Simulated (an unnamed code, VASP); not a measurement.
# SiGe: VASP beside the unnamed code

```
CELL_PARAMETERS angstrom
3.79947 0.00000 0.00000
-1.89974 3.29044 0.00000
0.00000 0.00000 6.27903
ATOMIC_POSITIONS crystal
Si 0.66667 0.33333 0.87450
Si 0.33333 0.66667 0.37450
Ge 0.66667 0.33333 0.49268
Ge 0.33333 0.66667 0.99268
```

Alike in both runs: task single point; functional LDA; k mesh 12 × 12 × 6; occupations gaussian, width 0.03 eV; no spin polarisation.

|  | VASP | unnamed code |
| --- | --- | --- |
| version | VASP 6.6.1 | unnamed code |
| potentials or method | VASP PAW LDA potentials, release 64 (Si, Ge_d), cutoff 520 eV | scalar-relativistic, plane waves, PAW |
| valence electrons in the cell | 36 | 36 |

VASP gave:

```
gap on the k mesh at the Fermi level (eV)                     : 0.24
least direct gap on the mesh (eV)                             : 0.58
pressure (GPa)                                                : 5.6
traceless stress, the component that is largest in VASP (GPa) : -2.42
rms of the force components (eV/Å)                            : 0.379
```

Question: Which values does the unnamed code return?

Answer: gap on the k mesh at the Fermi level (eV): 0.24; least direct gap on the mesh (eV): 0.57; pressure (GPa): 5.5; traceless stress, the component that is largest in VASP (GPa): -2.41; rms of the force components (eV/Å): 0.378.

LDA's correlation is that of Perdew and Zunger in VASP and of Perdew and Wang (1992) in the unnamed code. Atom by atom the forces differ by 0.001 eV/Å (rms over components).

Cost of the runs:

- unnamed code: 25 s of wall time on 1 thread of an Arm Neoverse N1, started by `dft run input.yaml --threads 1 --pin off --max-ram 2048MiB --backend cpu --events-out ev --progress --plain --runs-dir out`.

Each time is that of a single run on a host shared with other jobs, which can slow it. A time includes anything else that the run computed. The unnamed code was a development build. These times show the scale of the cost.
